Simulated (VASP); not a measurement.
Input of a VASP 6.6.1 run:

File INCAR:

```
PREC = Accurate
ENCUT = 600
EDIFF = 1E-6
ISMEAR = 0
SIGMA = 0.2
LREAL = False
LASPH = True
NELM = 120
ALGO = Normal
ISIF = 2
LWAVE = False
LCHARG = False
GGA = PE
NBANDS = 30
GGA_COMPAT = False
```

File KPOINTS:

```
Automatic mesh
0
Gamma
  5 5 2
```

The input POSCAR:

```
Hf2NbO2
1.0
    3.4463035340      0.0000000000      0.0000000000
   -1.7231517670      2.9845864096      0.0000000000
    0.0000000000      0.0000000000      7.4839324179
Hf Nb O
2 1 2
Direct
    0.0000000000      0.0000000000      0.1782672088
    0.0000000000      0.0000000000      0.8217327912
    0.6666666667      0.3333333333      0.5000000000
    0.3333333333      0.6666666667      0.0000000000
    0.6666666667      0.3333333333      0.0000000000
```

Potentials or basis: VASP PAW PBE potentials, release 64 (Hf_pv, Nb_sv, O).

Command:

```bash
$ cat potpaw_PBE.64/Hf_pv/POTCAR potpaw_PBE.64/Nb_sv/POTCAR potpaw_PBE.64/O/POTCAR > POTCAR
$ mpirun -np 1 vasp_std > vasp.out
```

Q: Predict the largest force.

A: 0.222 eV/Å.

Q: Predict the band gap on the k mesh.

A: Zero (an odd number of electrons rules out a gap without spin polarisation).

Q: What does it give for the pressure?

A: -1.7 GPa.

Forces on the atoms (eV/Å):
```
Hf   0.000  0.000 -0.222
Hf   0.000  0.000  0.222
Nb   0.000  0.000  0.000
O    0.000  0.000  0.000
O    0.000  0.000  0.000
```

Caveat: the k points lie up to 0.42 Å⁻¹ apart, too coarse for converged energies and pressures of a metal; spin-orbit coupling is left out, which moves the levels of the heavy elements.

Run time: the PBE single point behind this (5 atoms in its input) needed 77 s (wall time) on one MPI rank of Intel Xeon (Emerald Rapids). The host was shared, so the time is rough.
